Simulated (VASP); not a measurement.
# VN (Fm-3m) in VASP: relaxation of the atoms with PBE

Aim: the relaxation of the atoms of VN with PBE.

Program: VASP 6.6.1. These are calculated values, not measurements. Logs are shortened: lines on timing, memory, paths and dates and some standing lists are left out, and cuts for length are marked.

**1. The cell of the first run**

It takes space group Fm-3m (No. 225, cubic). The conventional cell has a = 4.128 Å, b = 4.128 Å, c = 4.128 Å, α = 90.00°, β = 90.00°, γ = 90.00°. Within 2.7 Å of V (site symmetry m-3m) lie 6 N at 2.06 Å. N (site symmetry m-3m) has 6 V at 2.06 Å within 2.7 Å.

**2. Relaxation of the atoms, PBE, collinear spin, ferromagnetic start**

Contents of INCAR:

```
PREC = Accurate
ENCUT = 520
EDIFF = 1E-7
ISMEAR = -1
SIGMA = 0.05
LREAL = False
LASPH = True
NELM = 200
ALGO = Normal
ISIF = 2
LWAVE = False
LCHARG = False
ISPIN = 2
MAGMOM = 2 0
LORBIT = 11
LMAXMIX = 4
GGA = PE
IBRION = 2
NSW = 80
EDIFFG = -0.02
GGA_COMPAT = False
NELMIN = 4
KPAR = 4
```

Contents of KPOINTS:

```
Automatic mesh
0
Gamma
  19 19 19
```

Contents of POSCAR:

```
VN
1.0
    0.0000000000      2.0640000000      2.0640000000
    2.0640000000      0.0000000000      2.0640000000
    2.0640000000      2.0640000000      0.0000000000
V N
1 1
Direct
    0.0000000000      0.0000000000      0.0000000000
    0.5000000000      0.5000000000      0.5000000000
```

Potentials or basis: VASP PAW PBE potentials, release 64 (V_sv, N).

Started as:

```
cat potpaw_PBE.64/V_sv/POTCAR potpaw_PBE.64/N/POTCAR > POTCAR
mpirun -np 4 vasp_std > vasp.out
```

OUTCAR:

```text
PREC = Accurate
   ENCUT = 520
   EDIFF = 1E-7
   ISMEAR = -1
   LREAL = False
   LASPH = True
   NELM = 200
   ISIF = 2
   ISPIN = 2
   LORBIT = 11
   GGA = PE
   IBRION = 2
   NSW = 80
   EDIFFG = -0.02
   NELMIN = 4

 ion  position               nearest neighbor table
   1  0.000  0.000  0.000-   2 2.06   2 2.06   2 2.06   2 2.06   2 2.06   2 2.06
   2  0.500  0.500  0.500-   1 2.06   1 2.06   1 2.06   1 2.06   1 2.06   1 2.06

  LATTYP: Found a face centered cubic cell.
 ALAT       =     4.1280000000

  Lattice vectors:

 A1 = (   0.0000000000,   2.0640000000,   2.0640000000)
 A2 = (   2.0640000000,   0.0000000000,   2.0640000000)
 A3 = (   2.0640000000,   2.0640000000,   0.0000000000)

Analysis of symmetry for initial positions (statically):
=====================================================================
 Subroutine PRICEL returns:
 Original cell was already a primitive cell.

 Routine SETGRP: Setting up the symmetry group for a
 face centered cubic supercell.

 Subroutine GETGRP returns: Found 48 space group operations
 (whereof 48 operations were pure point group operations)
 out of a pool of 48 trial point group operations.

The static configuration has the point symmetry O_h .

Analysis of symmetry for dynamics (positions and initial velocities):
=====================================================================
 Subroutine PRICEL returns:
 Original cell was already a primitive cell.

 Routine SETGRP: Setting up the symmetry group for a
 face centered cubic supercell.

 Subroutine GETGRP returns: Found 48 space group operations
 (whereof 48 operations were pure point group operations)
 out of a pool of 48 trial point group operations.

The dynamic configuration has the point symmetry O_h .

Analysis of structural, dynamic, and magnetic symmetry:
=====================================================================
 Subroutine PRICEL returns:
 Original cell was already a primitive cell.

 Routine SETGRP: Setting up the symmetry group for a
 face centered cubic supercell.

 Subroutine GETGRP returns: Found 48 space group operations
 (whereof 48 operations were pure point group operations)
 out of a pool of 48 trial point group operations.

The overall configuration has the point symmetry O_h .

 Subroutine INISYM returns: Found 48 space group operations
 (whereof 48 operations are pure point group operations),
 and found     1 'primitive' translations

----------------------------------------------------------------------------------------

                                     Primitive cell

  volume of cell :      17.5857

  direct lattice vectors                    reciprocal lattice vectors
     0.000000000  2.064000000  2.064000000    -0.242248062  0.242248062  0.242248062
     2.064000000  0.000000000  2.064000000     0.242248062 -0.242248062  0.242248062
     2.064000000  2.064000000  0.000000000     0.242248062  0.242248062 -0.242248062

  length of vectors
     2.918936793  2.918936793  2.918936793     0.419585951  0.419585951  0.419585951

  position of ions in fractional coordinates (direct lattice)
     0.000000000  0.000000000  0.000000000
     0.500000000  0.500000000  0.500000000

  ion indices of the primitive-cell ions
   primitive index   ion index
                 1           1
                 2           2

----------------------------------------------------------------------------------------

 KPOINTS: Automatic mesh

Automatic generation of k-mesh.
 Grid dimensions read from file:
 generate k-points for:   19   19   19

 Generating k-lattice:

  Cartesian coordinates                     Fractional coordinates (reciprocal lattice)
    -0.012749898  0.012749898  0.012749898     0.052631579  0.000000000  0.000000000
     0.012749898 -0.012749898  0.012749898     0.000000000  0.052631579  0.000000000
     0.012749898  0.012749898 -0.012749898     0.000000000  0.000000000  0.052631579

  Length of vectors
     0.022083471  0.022083471  0.022083471

  Shift w.r.t. Gamma in fractional coordinates (k-lattice)
     0.000000000  0.000000000  0.000000000

 Subroutine IBZKPT returns following result:
 ===========================================

 Found    220 irreducible k-points:

 Following reciprocal coordinates:
            Coordinates               Weight
  0.000000  0.000000  0.000000      1.000000
  0.052632  0.000000  0.000000      8.000000
  0.105263  0.000000  0.000000      8.000000
  0.157895  0.000000  0.000000      8.000000
  0.210526  0.000000  0.000000      8.000000
  0.263158  0.000000  0.000000      8.000000
[... 16 lines left out ...]
 -0.315789  0.052632  0.000000     24.000000
 -0.263158  0.052632  0.000000     24.000000
 [... further k-points ...]
   k-points           NKPTS =    220   k-points in BZ     NKDIM =    220   number of bands    NBANDS=     14
   number of dos      NEDOS =    301   number of ions     NIONS =      2
   total plane-waves  NPLWV =  13824
   dimension x,y,z NGX =    24 NGY =   24 NGZ =   24
   dimension x,y,z NGXF=    48 NGYF=   48 NGZF=   48
   ions per type =               1   1
   NGX,Y,Z   is equivalent  to a cutoff of  13.67, 13.67, 13.67 a.u.
   NGXF,Y,Z  is equivalent  to a cutoff of  27.34, 27.34, 27.34 a.u.
 SYSTEM =  unknown system
   PREC   = accura    normal or accurate (medium, high low for compatibility)
   ISTART =      0    job   : 0-new  1-cont  2-samecut
   ICHARG =      2    charge: 1-file 2-atom 10-const
   ISPIN  =      2    spin polarized calculation?
   LNONCOLLINEAR =      F non collinear calculations
   LSORBIT =      F    spin-orbit coupling
   LASPH  =      T    aspherical Exc in radial PAW
   ENCUT  =  520.0 eV  38.22 Ry    6.18 a.u.   5.43  5.43  5.43*2*pi/ulx,y,z
   NELM   =    200;   NELMIN=  4; NELMDL= -5     # of ELM steps
   EDIFF  = 0.1E-06   stopping-criterion for ELM
   LREAL  =      F    real-space projection
   EDIFFG = -.2E-01   stopping-criterion for IOM
   NSW    =     80    number of steps for IOM
   IBRION =      2    ionic relax: 0-MD 1-quasi-New 2-CG
   NFREE  =      1    steps in history (QN), initial steepest desc. (CG)
   ISIF   =      2    stress and relaxation
   ISYM   =      2    0-nonsym 1-usesym 2-fastsym
   POTIM  = 0.5000    time-step for ionic-motion
   TEBEG  =    0.0;   TEEND  =   0.0 temperature during run
   PSTRESS=    0.0 pullay stress
   NELECT =      18.0000    total number of electrons
   NUPDOWN=      -1.0000    fix difference up-down
   EMIN   =  10.00;   EMAX   =-10.00  energy-range for DOS
   EFERMI =   0.00;   METHOD = LEGACY
   ISMEAR =    -1;   SIGMA  =   0.05  broadening in eV -4-tet -1-fermi 0-gaus
   EFERMI_NEDOS =   21; number of points for ismear=-14 and -15
   IALGO  =     38    algorithm
   IMIX   =      4    mixing-type and parameters
     AMIX     =   0.40;   BMIX     =  1.00
     AMIX_MAG =   1.60;   BMIX_MAG =  1.00
  volume/ion in A,a.u.               =       8.79        59.34
  Fermi-wavevector in a.u.,A,eV,Ry     =   1.649856  3.117775 37.035385  2.722024
  Thomas-Fermi vector in A             =   2.738904
   LORBIT       =     11    0 simple, 1 ext, 2 COOP (PROOUT), +10 PAW based schemes
   GGA     = PE    functional components
   LHFCALC =     F    Hartree Fock is set to
   AEXX    =    0.0000 exact exchange contribution
   IVDW    =     0    specifies the selected vdW correction
   LEPSILON=     F    determine dielectric tensor
   LRPA    =     F    only Hartree local field effects (RPA)
 conjugate gradient relaxation of ions
 spin polarized calculation
  energy-cutoff  :      520.00
  volume of cell :       17.59
 maximum number of plane-waves:       495
 NGX is ok and might be reduce to    24

 number of electron      18.0000004 magnetization       0.0002215

 Free energy of the ion-electron system (eV)
  ---------------------------------------------------
  ext. energy  EPLUGINS =         0.00000000
  ---------------------------------------------------
  free energy    TOTEN  =       -19.30727929 eV

  energy without entropy =      -19.29239601  energy(sigma->0) =      -19.29983765

 E-fermi :  11.8904     XC(G=0): -13.5774

 val. band max:       11.8858236435   @ k =  -0.2632   0.4211   0.1579
 cond. band min:      11.8912919338   @ k =   0.3158   0.0526   0.0000
 fundamental gap:      0.0054682903
 Fermi energy:        11.8904338593

 spin component 1

 k-point     1 :       0.0000    0.0000    0.0000
  band No.  band energies     occupation
      1     -53.5403      1.00000
      2     -27.1765      1.00000
      3     -27.1765      1.00000
      4     -27.1765      1.00000
      5      -6.0394      1.00000
      6       9.6724      1.00000
      7       9.6724      1.00000
      8       9.6724      1.00000
      9      10.3705      1.00000
     10      10.3705      1.00000
     11      10.3705      1.00000
     12      11.4268      0.99991
     13      11.4268      0.99991
     14      17.8152      0.00000

 k-point     2 :       0.0526    0.0000    0.0000
  band No.  band energies     occupation
      1     -53.5384      1.00000
      2     -27.1903      1.00000
      3     -27.1780      1.00000
      4     -27.1780      1.00000
      5      -5.9833      1.00000
      6       9.2184      1.00000
      7       9.3140      1.00000
      8       9.3140      1.00000
      9      10.4755      1.00000
     10      10.4755      1.00000
[... 362 lines left out ...]
 k-point    24 :      -0.2632    0.0526    0.0000
  band No.  band energies     occupation
      1     -53.4965      1.00000
      2     -27.4678      1.00000
      3     -27.2197      1.00000
      4     -27.1986      1.00000
      5      -4.6203      1.00000
      6       5.2435      1.00000
      7       6.6476      1.00000
      8       6.8964      1.00000
      9      11.4223      0.99991
     10      11.6813      0.98498
     11      12.2374      0.00097
     12      14.6603      0.00000
     13      15.5507      0.00000
     14      19.7725      0.00000

 [... further k-points ...]

 spin component 2

 k-point     1 :       0.0000    0.0000    0.0000
  band No.  band energies     occupation
      1     -53.5401      1.00000
      2     -27.1763      1.00000
      3     -27.1763      1.00000
      4     -27.1763      1.00000
      5      -6.0394      1.00000
      6       9.6724      1.00000
      7       9.6724      1.00000
      8       9.6724      1.00000
      9      10.3707      1.00000
     10      10.3707      1.00000
     11      10.3707      1.00000
     12      11.4269      0.99991
     13      11.4269      0.99991
     14      17.8153      0.00000

 k-point     2 :       0.0526    0.0000    0.0000
  band No.  band energies     occupation
      1     -53.5382      1.00000
      2     -27.1900      1.00000
      3     -27.1777      1.00000
      4     -27.1777      1.00000
      5      -5.9833      1.00000
      6       9.2184      1.00000
      7       9.3140      1.00000
      8       9.3140      1.00000
      9      10.4757      1.00000
     10      10.4757      1.00000
[... 362 lines left out ...]
 k-point    24 :      -0.2632    0.0526    0.0000
  band No.  band energies     occupation
      1     -53.4963      1.00000
      2     -27.4676      1.00000
      3     -27.2195      1.00000
      4     -27.1983      1.00000
      5      -4.6203      1.00000
      6       5.2435      1.00000
      7       6.6477      1.00000
      8       6.8964      1.00000
      9      11.4225      0.99991
     10      11.6815      0.98492
     11      12.2375      0.00097
     12      14.6604      0.00000
     13      15.5508      0.00000
     14      19.7726      0.00000

 [... further k-points ...]

------------------------ aborting loop because EDIFF is reached ----------------------------------------

  FORCE on cell =-STRESS in cart. coord.  units (eV):
  Direction    XX          YY          ZZ          XY          YZ          ZX
  --------------------------------------------------------------------------------------
  -------------------------------------------------------------------------------------
  Total       -0.1910181     -0.1910181     -0.1910181      0.0000000      0.0000000      0.0000000
  in kB      -17.4030778    -17.4030778    -17.4030778      0.0000000      0.0000000      0.0000000
  external PRESSURE =     -17.4030778 kB  Pullay stress =       0.0000000 kB

 VOLUME and BASIS-vectors are now :
 -----------------------------------------------------------------------------
  energy-cutoff  :      520.00
  volume of cell :       17.59
      direct lattice vectors                 reciprocal lattice vectors
     0.000000000  2.064000000  2.064000000    -0.242248062  0.242248062  0.242248062
     2.064000000  0.000000000  2.064000000     0.242248062 -0.242248062  0.242248062
     2.064000000  2.064000000  0.000000000     0.242248062  0.242248062 -0.242248062

 POSITION                                       TOTAL-FORCE (eV/Angst)
 -----------------------------------------------------------------------------------
      0.00000      0.00000      0.00000         0.000000      0.000000      0.000000
      2.06400      2.06400      2.06400        -0.000000     -0.000000     -0.000000
 -----------------------------------------------------------------------------------
    total drift:                                0.000000     -0.000000     -0.000000

  FREE ENERGIE OF THE ION-ELECTRON SYSTEM (eV)
  ---------------------------------------------------
  free  energy   TOTEN  =       -19.3072792885 eV

  energy  without entropy=      -19.2923960142  energy(sigma->0) =      -19.29983765

 reached required accuracy - stopping structural energy minimisation

 total charge

# of ion       s       p       d       tot
------------------------------------------
    1        2.237   6.275   3.143  11.655
    2        1.246   2.510   0.000   3.756
--------------------------------------------------
tot          3.483   8.785   3.143  15.410

 magnetization (x)

# of ion       s       p       d       tot
------------------------------------------
    1        0.000   0.000   0.000   0.000
    2       -0.000  -0.000   0.000  -0.000
--------------------------------------------------
tot          0.000  -0.000   0.000   0.000
```

Wall time 62 s (4 MPI ranks of Oxide Virtual Turin-like, shared host); peak memory 0.18 GiB.

What came out:

```
Free energy                                           : -19.3073 eV
Pressure after relaxing                               : -1.7 GPa
Band gap on the k mesh                                : zero (filled and empty bands overlap)
Net moment                                            : 0.00 μB per cell
Valence electrons inside the program's atomic spheres : V 11.65; N 3.76
```

Final structure:
```
V N
1.0
     0.00000    2.06400    2.06400
     2.06400    0.00000    2.06400
     2.06400    2.06400    0.00000
V N
1 1
Cartesian
  0.0000 0.0000 0.0000
  2.0640 2.0640 2.0640
```

Levels at points of the mesh, in eV from the Fermi level:
Spin up:
```tsv
k point	band 5	band 6	band 7	band 8	band 9	band 10	band 11	band 12	band 13	band 14
(0.00, 0.00, 0.00)	-17.93	-2.22	-2.22	-2.22	-1.52	-1.52	-1.52	-0.46	-0.46	5.92
```
Spin down:
| k point | band 7 | band 8 | band 9 | band 10 | band 11 | band 12 |
| --- | --- | --- | --- | --- | --- | --- |
| (0.00, 0.00, 0.00) | -2.22 | -2.22 | -1.52 | -1.52 | -1.52 | -0.46 |

Caveat: the relaxation stopped at its first step, so nothing moved; the moments typed at the start vanished in this run. With open d or f shells a metallic result of PBE can be an artefact of self-interaction; +U or a hybrid may open a gap.
